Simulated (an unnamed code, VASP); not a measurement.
# TiAl3: VASP beside the unnamed code

Contents of INCAR:

```
SYSTEM = TiAl3
ALGO = Normal ; EDIFF = 1E-6
ENCUT = 500 ; GGA = PE
GGA_COMPAT = .FALSE. ; ISIF = 2
ISMEAR = -5 ; LASPH = .TRUE.
LCHARG = .FALSE. ; LREAL = .FALSE.
LWAVE = .FALSE. ; NBANDS = 31
NELM = 120 ; PREC = Accurate
SIGMA = 0.15
```

The input KPOINTS:

```
k-points
0
G
  8 8 4
  0 0 0
```

Contents of POSCAR:

```
TiAl3
1.0
    3.9797267063      0.0000000000      0.0000000000
    0.0000000000      3.9797267063      0.0000000000
    0.0000000000      0.0000000000      7.9594534126
Ti Al
2 6
Direct
   -0.0081755424      0.0248110174      0.4742219326
    0.0081755424     -0.0248110174      0.0257780674
    0.5176653635      0.4933541776      0.0180825587
    0.4823346365      0.5066458224      0.4819174413
    0.4452958967      0.0052031821      0.2441140802
    0.5547041033     -0.0052031821      0.7558859198
    0.0250653285      0.5091572514      0.2439904150
   -0.0250653285      0.4908427486      0.7560095850
```

Input for the unnamed code:

```yaml
crystal:
  lattice:
    - [3.9797267063, 0.0, 0.0]
    - [0.0, 3.9797267063, 0.0]
    - [0.0, 0.0, 7.9594534126]
  atoms:
    - { symbol: Ti, position: [-0.0081755424, 0.0248110174, 0.4742219326] }
    - { symbol: Ti, position: [0.0081755424, -0.0248110174, 0.0257780674] }
    - { symbol: Al, position: [0.5176653635, 0.4933541776, 0.0180825587] }
    - { symbol: Al, position: [0.4823346365, 0.5066458224, 0.4819174413] }
    - { symbol: Al, position: [0.4452958967, 0.0052031821, 0.2441140802] }
    - { symbol: Al, position: [0.5547041033, -0.0052031821, 0.7558859198] }
    - { symbol: Al, position: [0.0250653285, 0.5091572514, 0.243990415] }
    - { symbol: Al, position: [-0.0250653285, 0.4908427486, 0.756009585] }
basis:
  ecutwfc: 420
kpoints:
  mp_grid: { grid: [8, 8, 4] }
hamiltonian:
  xc: pbe
scf:
  occupations: { method: tetrahedron }
output:
  forces: true
  eigenvalues: true
  stress: true
```

Alike in both runs: task single point; functional PBE; k mesh 8 × 8 × 4; occupations tetrahedron; no spin polarisation.

|  | VASP | unnamed code |
| --- | --- | --- |
| version | VASP 6.6.1 | unnamed code |
| potentials or method | VASP PAW PBE potentials, release 64 (Ti_sv, Al) | scalar-relativistic, plane waves, PAW |
| plane-wave cutoff (eV) | 500 | 420 |
| valence electrons in the cell | 42 | 42 |

VASP gave:

```
gap on the k mesh at the Fermi level (eV)                     : none
pressure (GPa)                                                : 4.1
traceless stress, the component that is largest in VASP (GPa) : -1.47
rms of the force components (eV/Å)                            : 0.980
```

Task: Estimate the unnamed code's values.

Result: gap on the k mesh at the Fermi level (eV): none; pressure (GPa): 4.1; traceless stress, the component that is largest in VASP (GPa): -1.41; rms of the force components (eV/Å): 0.979.

Atom by atom the forces differ by 0.001 eV/Å (rms over components). A gap of «none» marks a metal or a gap that the smearing closes. The unnamed code's warnings: band table not solved further, tetrahedron derivatives may miss energy slope.

How long it took:

- unnamed code: 19 s of wall time on 2 threads of an Arm Neoverse V2, started by `dft run input.yaml --threads 2 --pin off --max-ram 5120MiB --backend cpu --events-out ev --progress --plain --runs-dir out`.

Each run was timed once on a shared host, so it is rough. A time includes anything else that the run computed. The unnamed code was a development build.
